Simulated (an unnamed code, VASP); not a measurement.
**Two plane-wave programs on LaSI**

```
La S I
1.0
     4.33978    0.00000    0.00000
    -2.16989    3.83506    0.00000
     0.00000    0.00000   32.00000
La S I
1 1 1
Direct
  0.00000 0.00000 0.51094
  0.33333 0.66667 0.54451
  0.66667 0.33333 0.44455
```

Change from the starting cell: strain along x -0.020, atoms relaxed.

Alike in both runs: task relaxation of the atoms; functional PBE; dispersion D3(BJ); k mesh 6 × 6 × 1; occupations gaussian, width 0.02 eV; no spin polarisation.

|  | VASP | unnamed code |
| --- | --- | --- |
| version | VASP 6.6.1 | unnamed code |
| potentials or method | VASP PAW PBE potentials, release 64 (La, S, I) | scalar-relativistic, plane waves, PAW |
| plane-wave cutoff (eV) | 450 | 420 |
| valence electrons in the cell | 24 | 34 |

```tsv
	VASP	unnamed code	unnamed code less VASP
gap on the k mesh at the Fermi level, each at its own relaxed structure (eV)	3.25	3.23	-0.021
```

VASP's potentials hold 24 valence electrons a cell and the unnamed code's 34, so a difference there can come from the potentials and not from the codes. The unnamed code's warnings: stress scf threshold loose, xc potential rough in thin density.

Spin-orbit coupling is off throughout.

Time and hardware:

|  | VASP | unnamed code |
| --- | --- | --- |
| wall time | not given | 15 s |
| run on | 1 core | 2 threads |
| processor | Intel Xeon 8259CL | AMD EPYC 9R45 (Zen 5) |
| launch command | `mpirun -np 1 vasp_std > vasp.out` | `dft run input.yaml --threads 2 --pin off --max-ram 5632MiB --backend cpu --events-out ev --progress --plain --runs-dir out` |

Each run was timed once on a host shared with other jobs, which can slow it. The unnamed code's time covers its whole relaxation, of 5 steps. The unnamed code was a development build. These times show the scale of the cost.
